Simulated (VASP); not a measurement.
Write the native input for VASP 6.6.1 that does the following.

- Task: single point
- Functional: PBE
- Dispersion: D3(BJ)
- Potentials or basis: VASP PAW PBE potentials, release 64 (C, N)
- Cutoff: 520 eV
- k mesh: 6 × 4 × 1
- Occupations: gaussian, width 0.05 eV
- Spin: no spin polarisation
- Dipole correction: yes
- Further INCAR settings: LREAL = Auto; ALGO = Normal; EDIFF = 1e-07; NBANDS = 72; ISYM = 0

The structure of C12N lies in POSCAR:

```
C12N
1.0
    4.9311586502      0.0000000000      0.0000000000
   -2.4655793251      6.7895556517      0.0000000000
    0.0000000000      0.0000000000     23.7359273492
C N
24 2
Direct
    0.2500000000      0.0000000000      0.1685209068
    0.2500000000      0.5000000000      0.1685209068
    0.7500000000      0.0000000000      0.1685209068
    0.7500000000      0.5000000000      0.1685209068
    0.0000000000      0.0000000000      0.1984798698
    0.0000000000      0.5000000000      0.1984798698
    0.5000000000      0.0000000000      0.1984798698
    0.5000000000      0.5000000000      0.1984798698
    0.0000000000      0.0000000000      0.2584325666
    0.0000000000      0.5000000000      0.2584325666
    0.5000000000      0.0000000000      0.2584325666
    0.5000000000      0.5000000000      0.2584325666
    0.2500000000      0.0000000000      0.2876706604
    0.2500000000      0.5000000000      0.2876706604
    0.7500000000      0.0000000000      0.2876706604
    0.7500000000      0.5000000000      0.2876706604
    0.2500000000      0.0000000000      0.3504208151
    0.2500000000      0.5000000000      0.3504208151
    0.7500000000      0.0000000000      0.3504208151
    0.7500000000      0.5000000000      0.3504208151
    0.0000000000      0.0000000000      0.3764726449
    0.0000000000      0.5000000000      0.3764726449
    0.5000000000      0.0000000000      0.3764726449
    0.5000000000      0.5000000000      0.3764726449
    0.2500000000      0.0000000000      0.5070763477
    0.2500000000      0.0000000000      0.5534195970
```

These files were run (other wordings do the same):

INCAR

```
SYSTEM = C12N
PREC     = Accurate       ! precision mode
ENCUT    = 520            ! plane-wave cutoff, eV
EDIFF    = 1E-7           ! SCF threshold, eV
ISMEAR   = 0              ! smearing method
SIGMA    = 0.05           ! smearing width, eV
LREAL    = Auto         
LASPH    = .True.         ! aspherical terms in the spheres
NELM     = 80             ! most SCF steps
ALGO     = Normal         ! electronic algorithm
ISIF     = 2              ! what is computed and relaxed
LWAVE    = .False.        ! write WAVECAR
LCHARG   = .True.         ! write CHGCAR
LDIPOL   = .True.       
IDIPOL   = 3            
DIPOL    = 0.5 0.5 0.293
GGA      = PE             ! functional
IVDW     = 12             ! dispersion correction
LELF     = .True.         ! ELF
LVHAR    = .True.       
LVACPOTAV= .True.       
ISYM     = 0            
NBANDS   = 72             ! bands
```

KPOINTS

```
regular mesh
0
Gamma
  6 4 1
  0 0 0
```

Potentials or basis: VASP PAW PBE potentials, release 64 (C, N).

Run with:

```console
$ cat potpaw_PBE.64/C/POTCAR potpaw_PBE.64/N/POTCAR > POTCAR
$ mpirun -np 1 vasp_std > vasp.out
```

Results of the run:

* Largest force: 3.454 eV/Å
* Band gap on the k mesh: zero (bands 53 and 54 overlap by 0.08 eV)
* Dispersion energy per atom: -0.111 eV

Caveat: the standard files for N, O and F lose accuracy on very short bonds.

It took 69 min on 1 thread of Oxide Virtual Turin-like Processor, with other jobs on the host, peak memory 0.98 GiB.
